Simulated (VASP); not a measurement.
# SnSe in VASP: notebook

The runs below take SnSe through single point, with LDA.

All numbers are computed with VASP 6.6.1; they aren't measurements. Logs are shortened: lines on timing, memory, paths and dates and some standing lists are left out, and cuts for length are marked.

### Step 1. The cell of the first run

The cell holds a slab with vacuum, 4 atoms: a = 4.285 Å, b = 4.285 Å, c = 10.991 Å, α = 90.00°, β = 90.00°, γ = 90.00°.

### Step 2. Single point, LDA

File INCAR:

```
SYSTEM = SnSe
PREC     = Accurate       ! precision mode
ENCUT    = 500            ! plane-wave cutoff, eV
EDIFF    = 1E-6           ! SCF threshold, eV
ISMEAR   = 0              ! smearing method
SIGMA    = 0.05           ! smearing width, eV
LREAL    = .False.        ! projectors in reciprocal space
LASPH    = .True.         ! aspherical terms in the spheres
NELM     = 120            ! most SCF steps
ALGO     = Normal         ! electronic algorithm
ISIF     = 2              ! what is computed and relaxed
LWAVE    = .False.        ! write WAVECAR
LCHARG   = .False.        ! write CHGCAR
GGA      = CA             ! functional
NBANDS   = 28             ! bands
GGA_COMPAT= .False.
```

File KPOINTS:

```
regular mesh
0
Gamma
  6 6 3
  0 0 0
```

File POSCAR:

```
SnSe
1.0
   -4.2853274191      0.0000000000      0.0000000000
    0.0000000000     -4.2853274191      0.0000000000
    0.0000000000      0.0000000000     10.9906921300
Sn Se
2 2
Direct
    0.5000000000      0.0000000000      0.3722291100
    0.0000000000      0.5000000000      0.6277708900
    0.5000000000      0.0000000000      0.6160394900
    0.0000000000      0.5000000000      0.3839605100
```

Potentials or basis: VASP PAW LDA potentials, release 64 (Sn_d, Se).

The run is started by

```
> cat potpaw_LDA.64/Sn_d/POTCAR potpaw_LDA.64/Se/POTCAR > POTCAR
> mpirun -np 1 vasp_std > vasp.out
```

OUTCAR:

```text
SYSTEM = SnSe
   PREC = Accurate
   ENCUT = 500
   EDIFF = 1E-6
   ISMEAR = 0
   LREAL = .False.
   LASPH = .True.
   NELM = 120
   ISIF = 2
   GGA = CA

 ion  position               nearest neighbor table
   1  0.500  0.000  0.372-   3 2.68   4 3.03   4 3.03   4 3.03   4 3.03
   2  0.000  0.500  0.628-   4 2.68   3 3.03   3 3.03   3 3.03   3 3.03
   3  0.500  0.000  0.616-   1 2.68   2 3.03   2 3.03   2 3.03   2 3.03
   4  0.000  0.500  0.384-   2 2.68   1 3.03   1 3.03   1 3.03   1 3.03

  LATTYP: Found a simple tetragonal cell.
 ALAT       =     4.2853274191
 C/A-ratio  =     2.5647263453

  Lattice vectors:

 A1 = (  -4.2853274191,   0.0000000000,   0.0000000000)
 A2 = (   0.0000000000,  -4.2853274191,   0.0000000000)
 A3 = (   0.0000000000,   0.0000000000,  10.9906921300)

Analysis of symmetry for initial positions (statically):
=====================================================================
 Subroutine PRICEL returns:
 Original cell was already a primitive cell.

 Routine SETGRP: Setting up the symmetry group for a
 simple tetragonal supercell.

 Subroutine GETGRP returns: Found 16 space group operations
 (whereof  8 operations were pure point group operations)
 out of a pool of 16 trial point group operations.

The static configuration has the point symmetry D_2d.
 The point group associated with its full space group is D_4h.

Analysis of symmetry for dynamics (positions and initial velocities):
=====================================================================
 Subroutine PRICEL returns:
 Original cell was already a primitive cell.

 Routine SETGRP: Setting up the symmetry group for a
 simple tetragonal supercell.

 Subroutine GETGRP returns: Found 16 space group operations
 (whereof  8 operations were pure point group operations)
 out of a pool of 16 trial point group operations.

The dynamic configuration has the point symmetry D_2d.
 The point group associated with its full space group is D_4h.

 Subroutine INISYM returns: Found 16 space group operations
 (whereof  8 operations are pure point group operations),
 and found     1 'primitive' translations

----------------------------------------------------------------------------------------

                                     Primitive cell

  volume of cell :     201.8334

  direct lattice vectors                    reciprocal lattice vectors
    -4.285327419  0.000000000  0.000000000    -0.233354398  0.000000000  0.000000000
     0.000000000 -4.285327419  0.000000000     0.000000000 -0.233354398  0.000000000
     0.000000000  0.000000000 10.990692130     0.000000000  0.000000000  0.090986081

  length of vectors
[... 85 lines left out ...]
   IBRION =     -1    ionic relax: 0-MD 1-quasi-New 2-CG
   NFREE  =      0    steps in history (QN), initial steepest desc. (CG)
   ISIF   =      2    stress and relaxation
   ISYM   =      2    0-nonsym 1-usesym 2-fastsym
   POTIM  = 0.5000    time-step for ionic-motion
   TEBEG  =    0.0;   TEEND  =   0.0 temperature during run
   PSTRESS=    0.0 pullay stress
   NELECT =      40.0000    total number of electrons
   NUPDOWN=      -1.0000    fix difference up-down
   EMIN   =  10.00;   EMAX   =-10.00  energy-range for DOS
   EFERMI =   0.00;   METHOD = LEGACY
   ISMEAR =     0;   SIGMA  =   0.05  broadening in eV -4-tet -1-fermi 0-gaus
   EFERMI_NEDOS =   21; number of points for ismear=-14 and -15
   IALGO  =     38    algorithm
   IMIX   =      4    mixing-type and parameters
     AMIX     =   0.40;   BMIX     =  1.00
     AMIX_MAG =   1.60;   BMIX_MAG =  1.00
  volume/ion in A,a.u.               =      50.46       340.51
  Fermi-wavevector in a.u.,A,eV,Ry     =   0.954473  1.803693 12.395171  0.911019
  Thomas-Fermi vector in A             =   2.083223
   LORBIT       =      0    0 simple, 1 ext, 2 COOP (PROOUT), +10 PAW based schemes
   GGA     = CA    functional components
   LHFCALC =     F    Hartree Fock is set to
   AEXX    =    0.0000 exact exchange contribution
   IVDW    =     0    specifies the selected vdW correction
   LEPSILON=     F    determine dielectric tensor
   LRPA    =     F    only Hartree local field effects (RPA)
 non-spin polarized calculation
 Gauss-broadening in eV      SIGMA  =   0.05
  energy-cutoff  :      500.00
  volume of cell :      201.83
 maximum number of plane-waves:      5145
 NGX is ok and might be reduce to    32

 number of electron      40.0000033 magnetization

 Free energy of the ion-electron system (eV)
  ---------------------------------------------------
  ext. energy  EPLUGINS =         0.00000000
  ---------------------------------------------------
  free energy    TOTEN  =       -18.43201114 eV

  energy without entropy =      -18.43201114  energy(sigma->0) =      -18.43201114

 E-fermi :   0.6565     XC(G=0):  -6.2348

 val. band max:        0.3950648336   @ k =   0.3333   0.0000   0.3333
 cond. band min:       1.8494546767   @ k =   0.3333   0.0000   0.3333
 fundamental gap:      1.4543898431
 Fermi energy:         0.6565009883

 k-point     1 :       0.0000    0.0000    0.0000
  band No.  band energies     occupation
      1     -20.5590      2.00000
      2     -20.5536      2.00000
      3     -20.5534      2.00000
      4     -20.5519      2.00000
      5     -20.5466      2.00000
      6     -20.5233      2.00000
[... 609 lines left out ...]
     27       6.8546      0.00000
     28       6.8546      0.00000

------------------------ aborting loop because EDIFF is reached ----------------------------------------

  FORCE on cell =-STRESS in cart. coord.  units (eV):
  Direction    XX          YY          ZZ          XY          YZ          ZX
  --------------------------------------------------------------------------------------
  -------------------------------------------------------------------------------------
  Total       -2.2010475     -2.2010475     -0.6984491      0.0000000      0.0000000      0.0000000
  in kB      -17.4721739    -17.4721739     -5.5443708      0.0000000      0.0000000      0.0000000
  external PRESSURE =     -13.4962396 kB  Pullay stress =       0.0000000 kB

 VOLUME and BASIS-vectors are now :
 -----------------------------------------------------------------------------
  energy-cutoff  :      500.00
  volume of cell :      201.83
      direct lattice vectors                 reciprocal lattice vectors
    -4.285327419  0.000000000  0.000000000    -0.233354398  0.000000000  0.000000000
     0.000000000 -4.285327419  0.000000000     0.000000000 -0.233354398  0.000000000
     0.000000000  0.000000000 10.990692130     0.000000000  0.000000000  0.090986081

 POSITION                                       TOTAL-FORCE (eV/Angst)
 -----------------------------------------------------------------------------------
     -2.14266      0.00000      4.09106         0.000000      0.000000      0.219300
      0.00000     -2.14266      6.89964        -0.000000     -0.000000     -0.219300
     -2.14266      0.00000      6.77070         0.000000      0.000000     -0.021608
      0.00000     -2.14266      4.21999        -0.000000      0.000000      0.021608
 -----------------------------------------------------------------------------------
    total drift:                               -0.000000     -0.000000     -0.000000

  FREE ENERGIE OF THE ION-ELECTRON SYSTEM (eV)
  ---------------------------------------------------
  free  energy   TOTEN  =       -18.4320111372 eV

  energy  without entropy=      -18.4320111372  energy(sigma->0) =      -18.43201114
```

Run time: 2 min. Hardware: 1 thread of Intel Xeon 8481C, shared host; peak memory 0.27 GiB.

Results:

```
Free energy            : -18.4320 eV
Largest force          : 0.219 eV/Å
Band gap on the k mesh : 1.45 eV
```

Forces in eV/Å, atoms in the order of the input:
```
Sn   0.000  0.000  0.219
Sn   0.000  0.000 -0.219
Se   0.000  0.000 -0.022
Se   0.000  0.000  0.022
```

Caveat: there is no dipole correction, which matters where the two faces differ; spin-orbit coupling is left out, which moves the levels of the heavy elements.

### Step 3. Single point, LDA

File INCAR:

```
PREC = Accurate
ENCUT = 500
EDIFF = 1E-6
ISMEAR = 0
SIGMA = 0.05
LREAL = False
LASPH = True
NELM = 120
ALGO = Normal
ISIF = 2
LWAVE = False
LCHARG = False
GGA = CA
NBANDS = 28
GGA_COMPAT = False
```

File KPOINTS:

```
Automatic mesh
0
Gamma
  6 6 3
```

POSCAR is that of step 2.

Potentials or basis: VASP PAW LDA potentials, release 64 (Sn_d, Se).

The run is started by

```
> cat potpaw_LDA.64/Sn_d/POTCAR potpaw_LDA.64/Se/POTCAR > POTCAR
> mpirun -np 1 vasp_std > vasp.out
```

Run time: 2.2 min. Hardware: 1 thread of Intel Xeon 8481C, shared host; peak memory 0.27 GiB.

It converged, with:

```yaml
Free_energy: -18.4320 eV
Largest_force: 0.219 eV/Å
Band_gap_on_the_k_mesh: 1.45 eV
```

Forces in eV/Å, atoms in the order of the input:
```
Sn   0.000  0.000  0.219
Sn   0.000  0.000 -0.219
Se   0.000  0.000 -0.022
Se   0.000  0.000  0.022
```

Levels at points of the mesh, in eV from the valence-band top:
```csv
k point,band 18,band 19,band 20,band 21,band 22,band 23
"(0.00, 0.00, 0.00)",-1.60,-1.60,-0.19,1.65,3.83,3.84
"(0.50, 0.00, 0.00)",-1.41,-0.19,-0.19,1.54,1.54,2.10
"(0.50, 0.50, 0.00)",-3.12,-1.59,-1.59,3.71,3.71,4.74
```

Caveat: there is no dipole correction, which matters where the two faces differ; spin-orbit coupling is left out, which moves the levels of the heavy elements.
